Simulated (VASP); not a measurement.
Wanted: the native input for a VASP 6.6.1 run.

* Task: single point
* Functional: r2SCAN
* Potentials or basis: VASP PAW PBE potentials, release 64 (Cs_sv, Cl)
* Cutoff: 550 eV
* k mesh: 4 × 4 × 4
* Occupations: gaussian, width 0.1 eV
* Spin: no spin polarisation
* Dipole correction: no
* Further INCAR settings: ALGO = Normal; EDIFF = 1e-06; NBANDS = 15

CsCl:

```
Cs Cl
1.0
     4.12300    0.00000    0.00000
     0.00000    4.12300    0.00000
     0.00000    0.00000    4.12300
Cs Cl
1 1
Direct
  0.00000 0.00000 0.00000
  0.50000 0.50000 0.50000
```

These files were run (other wordings do the same):

POSCAR

```
CsCl
1.0
    4.1230000000      0.0000000000      0.0000000000
    0.0000000000      4.1230000000      0.0000000000
    0.0000000000      0.0000000000      4.1230000000
Cs Cl
1 1
Direct
    0.0000000000      0.0000000000      0.0000000000
    0.5000000000      0.5000000000      0.5000000000
```

INCAR.step1

```
ALGO = Normal
EDIFF = 1E-5
ENCUT = 550
GGA = PE
GGA_COMPAT = F
ISMEAR = 0
LASPH = T
LCHARG = F
LREAL = F
LWAVE = T
NBANDS = 15
NELM = 120
PREC = Accurate
SIGMA = 0.1
```

INCAR.step2

```
ALGO = Normal
EDIFF = 1E-6
ENCUT = 550
GGA_COMPAT = F
ISIF = 2
ISMEAR = 0
ISTART = 1
LASPH = T
LCHARG = T
LELF = T
LMIXTAU = T
LREAL = F
LVHAR = T
LWAVE = F
METAGGA = R2SCAN
NBANDS = 15
NELM = 120
PREC = Accurate
SIGMA = 0.1
```

KPOINTS

```
k-points
0
Gamma
  4 4 4
```

Potentials or basis: VASP PAW PBE potentials, release 64 (Cs_sv, Cl).

The run is started by

```sh
$ cat potpaw_PBE.64/Cs_sv/POTCAR potpaw_PBE.64/Cl/POTCAR > POTCAR
$ cp INCAR.step1 INCAR
$ mpirun -np 1 vasp_std > vasp.out
$ cp INCAR.step2 INCAR
$ mpirun -np 1 vasp_std > vasp.out
```

Results of the run:

* Pressure: 0.3 GPa
* Band gap on the k mesh: 5.90 eV

Caveat: the PAW data sets were made with another functional, which shifts forces and pressure a little; spin-orbit coupling is left out, which moves the levels of the heavy elements.

It took 32 s on 1 thread of AMD EPYC 7R13 Processor (Zen 3) (shared host), peak memory 0.16 GiB.
